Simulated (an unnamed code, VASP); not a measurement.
Ca2C: VASP beside the unnamed code

Contents of POSCAR:

```
Ca2C
1.0
    0.0000000000      3.1755091025      3.1236217027
    3.1755091025      0.0000000000      3.1236217027
    3.1755091025      3.1755091025      0.0000000000
C Ca
1 2
Direct
    0.0000000000      0.0000000000      0.0000000000
    0.2500000000      0.2500000000      0.2500000000
    0.7500000000      0.7500000000      0.7500000000
```

File INCAR.step1:

```
SYSTEM = Ca2C
PREC = Accurate ; ENCUT = 520
ISMEAR = 0 ; SIGMA = 0.01
LREAL = .False. ; LASPH = .True.
NELM = 100 ; NBANDS = 19
GGA = PE ; ALGO = Normal
EDIFF = 1E-4 ; LWAVE = .True.
LCHARG = .False.
```

INCAR.step2

```
SYSTEM = Ca2C
PREC = Accurate ; ENCUT = 520
EDIFF = 1E-6 ; ISMEAR = 0
SIGMA = 0.01 ; LREAL = .False.
LASPH = .True. ; NELM = 100
ALGO = Normal ; ISIF = 2
LWAVE = .False. ; LCHARG = .False.
METAGGA = R2SCAN ; LMIXTAU = .True.
NBANDS = 19 ; ISTART = 1
```

KPOINTS

```
Automatic mesh
0
Gamma
  8 8 8
  0 0 0
```

Input for the unnamed code:

```yaml
crystal:
  lattice:
    - [0.0, 3.1755091025, 3.1236217027]
    - [3.1755091025, 0.0, 3.1236217027]
    - [3.1755091025, 3.1755091025, 0.0]
  atoms:
    - { symbol: C, position: [0.0, 0.0, 0.0] }
    - { symbol: Ca, position: [0.25, 0.25, 0.25] }
    - { symbol: Ca, position: [0.75, 0.75, 0.75] }
kpoints:
  mp_grid: { grid: [8, 8, 8] }
  band_path:
    path:
      - [0.0, 0.0, 0.0]
      - [0.5, 0.0, 0.5]
      - [0.625, 0.25, 0.625]
      - [0.375, 0.375, 0.75]
      - [0.5, 0.5, 0.5]
      - [0.5, 0.25, 0.75]
      - [0.0, 0.5, 0.5]
    npoints: 1
hamiltonian:
  xc: r2scan
scf:
  occupations: { method: fixed }
  n_extra_bands: 4
output:
  forces: true
  stress: true
  eigenvalues: true
  write_density: true
  write_potential: true
  elf: true
  volumetric_format: npy
```

Change from the starting cell: epitaxial_xy strain +1.5%.

Alike in both runs: task single point; functional r2SCAN; k mesh 8 × 8 × 8; no spin polarisation.

|  | VASP | unnamed code |
| --- | --- | --- |
| version | VASP 6.6.1 | unnamed code |
| potentials or method | VASP PAW PBE potentials, release 64 (C, Ca_sv) | plane waves, PAW |
| plane-wave cutoff (eV) | 520 | 500 |
| occupations | gaussian, width 0.01 eV | fixed |
| valence electrons in the cell | 24 | 24 |

The unnamed code gave:

- gap on the k mesh at the Fermi level (eV): 0.39
- pressure (GPa): -1.6
- traceless stress, the component that is largest in VASP (GPa): 1.55

Question: What did VASP give for the same quantities?

Answer: gap on the k mesh at the Fermi level (eV): 0.38; pressure (GPa): -1.2; traceless stress, the component that is largest in VASP (GPa): 1.55.

VASP's potentials were made for PBE, not for r2SCAN.

Cost of the runs:

|  | VASP | unnamed code |
| --- | --- | --- |
| wall time | not given | 6.9 s |
| run on | 1 core | 2 threads |
| processor | AMD EPYC 7R43 (Zen 3) | Arm Neoverse V1 |
| launch command | `mpirun -np 1 vasp_std > vasp.out` | `dft run input.yaml --threads 2 --pin off --max-ram 2211MiB --backend cpu --events-out ev --progress --plain --runs-dir out` |

Each time is that of a single run on a shared host, so it is rough. A time includes anything else that the run computed. The unnamed code was a development build. These times show the scale of the cost.
